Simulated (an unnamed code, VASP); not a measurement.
**SnS in VASP and in the unnamed code**

```
Sn S
1.0
    11.21849    0.00000    0.00000
     0.00000    3.96175    0.00000
     0.00000    0.00000    4.43348
Sn S
4 4
Direct
  0.11918 0.25000 0.12581
  0.38082 0.75000 0.62581
  0.61918 0.25000 0.37419
  0.88082 0.75000 0.87419
  0.84950 0.25000 0.48710
  0.65050 0.75000 0.98710
  0.34950 0.25000 0.01290
  0.15050 0.75000 0.51290
```

Alike in both runs: task single point; functional PBE; k mesh 2 × 6 × 6; occupations fermi-dirac, width 0.02 eV; no spin polarisation.

|  | VASP | unnamed code |
| --- | --- | --- |
| version | VASP 6.6.1 | unnamed code |
| potentials or method | VASP PAW PBE potentials, release 64 (Sn_d, S) | plane waves, PAW |
| plane-wave cutoff (eV) | 500 | 420 |
| valence electrons in the cell | 80 | 80 |

|  | VASP | unnamed code | unnamed code less VASP |
| --- | --- | --- | --- |
| gap on the k mesh at the Fermi level (eV) | 0.88 | 0.88 | -0.001 |
| pressure (GPa) | 2.1 | 2.2 | +0.05 |
| traceless stress, the component that is largest in VASP (GPa) | -0.24 | -0.26 | -0.023 |
| rms of the force components (eV/Å) | 0.106 | 0.103 | -0.0035 |

Atom by atom the forces differ by 0.004 eV/Å (rms over components).

Run times:

- unnamed code: 8.1 s of wall time on 4 threads of an Intel Xeon Platinum 8488C (Sapphire Rapids), started by `dft run input.yaml --threads 4 --pin off --max-ram 7372MiB --backend cpu --events-out ev --progress --plain --runs-dir out`.

Each run was timed once on a shared host, so it is rough. A run may also have computed things that aren't shown. The unnamed code was a development build.
